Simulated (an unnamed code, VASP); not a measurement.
## CuO in VASP and in the unnamed code

The input INCAR:

```
  PREC = Accurate
  ENCUT = 820
  EDIFF = 1E-6
  ISMEAR = -1
  SIGMA = 0.05
  LREAL = F
  LASPH = T
  NELM = 200
  ALGO = Normal
  ISIF = 2
  LWAVE = F
  LCHARG = F
  LMAXMIX = 4
  LDAU = T
  LDAUTYPE = 2
  LDAUL = 2 -1
  LDAUU = 2 0
  LDAUJ = 0 0
  LDAUPRINT = 1
  GGA = PE
  NBANDS = 33
  GGA_COMPAT = F
```

The input KPOINTS:

```
regular mesh
0
Gamma
  9 9 5
```

File POSCAR:

```
CuO
1.0
    3.2880244300      0.0000000000      0.0000000000
   -1.6440122100      2.8475126800      0.0000000000
    0.0000000000      0.0000000000      5.3850248600
Cu O
2 2
Direct
    0.6666666667      0.3333333333      0.0000000000
    0.3333333333      0.6666666667      0.5000000000
    0.6666666667      0.3333333333      0.6252000000
    0.3333333333      0.6666666667      0.1252000000
```

File input.yaml:

```yaml
crystal:
  lattice:
    - [3.28802443, 0.0, 0.0]
    - [-1.64401221, 2.84751268, 0.0]
    - [0.0, 0.0, 5.38502486]
  atoms:
    - { symbol: Cu, position: [0.6666666667, 0.3333333333, 0.0] }
    - { symbol: Cu, position: [0.3333333333, 0.6666666667, 0.5] }
    - { symbol: O, position: [0.6666666667, 0.3333333333, 0.6252] }
    - { symbol: O, position: [0.3333333333, 0.6666666667, 0.1252] }
hamiltonian:
  xc: pbe
  pseudopotentials: { kind: paw }
  hubbard: { sites: [{ species: Cu, l: d, u_eff: 2.0 }] }
kpoints:
  mp_grid: { grid: [9, 9, 5] }
  band_path:
    path:
      - [[0.0, 0.0, 0.0], [0.5, 0.0, 0.0], [0.3333333333, 0.3333333333, 0.0], [0.0, 0.0, 0.0], [0.0, 0.0, 0.5], [0.5, 0.0, 0.5], [0.3333333333, 0.3333333333, 0.5], [0.0, 0.0, 0.5]]
      - [[0.5, 0.0, 0.5], [0.5, 0.0, 0.0]]
      - [[0.3333333333, 0.3333333333, 0.0], [0.3333333333, 0.3333333333, 0.5]]
    npoints: 14
scf:
  occupations: { method: fermi_dirac, width: 0.05 }
  n_extra_bands: 10
output:
  forces: true
  stress: true
  eigenvalues: true
  fatbands: false
```

Alike in both runs: functional PBE; k mesh 9 × 9 × 5; occupations fermi-dirac, width 0.05 eV; no spin polarisation; Hubbard terms Cu d U = 2.0 eV.

```csv
,VASP,unnamed code
version,VASP 6.6.1,unnamed code
potentials or method,"VASP PAW PBE potentials, release 64 (Cu_sv_GW, O)",unnamed-code PAW
plane-wave cutoff (eV),820,420
valence electrons in the cell,50,50
task,single point,band structure
```

The unnamed code gave:

| Item | Value |
| --- | --- |
| gap on the k mesh at the Fermi level (eV) | none |
| pressure (GPa) | -8.2 |
| traceless stress, the component that is largest in VASP (GPa) | 1.10 |
| rms of the force components (eV/Å) | 0.041 |

**Question.** Estimate VASP's values.

**Answer.** gap on the k mesh at the Fermi level (eV): none; pressure (GPa): -9.7; traceless stress, the component that is largest in VASP (GPa): 1.06; rms of the force components (eV/Å): 0.034.

The programs project onto different local orbitals, so the same U acts differently, and such runs can settle in different states. Atom by atom the forces differ by 0.007 eV/Å (rms over components). A gap of «none» marks a metal or a gap that the smearing closes.

How long it took:

- unnamed code: 10 s of wall time on 2 threads of an Arm Neoverse V1, started by `dft run input.yaml --threads 2 --pin off --max-ram 5632MiB --backend cpu --events-out ev --progress --plain --runs-dir out`.

Each run was timed once on a host shared with other jobs, which can slow it. A run may also have computed things that aren't shown. The unnamed code was a development build. These times show the scale of the cost.
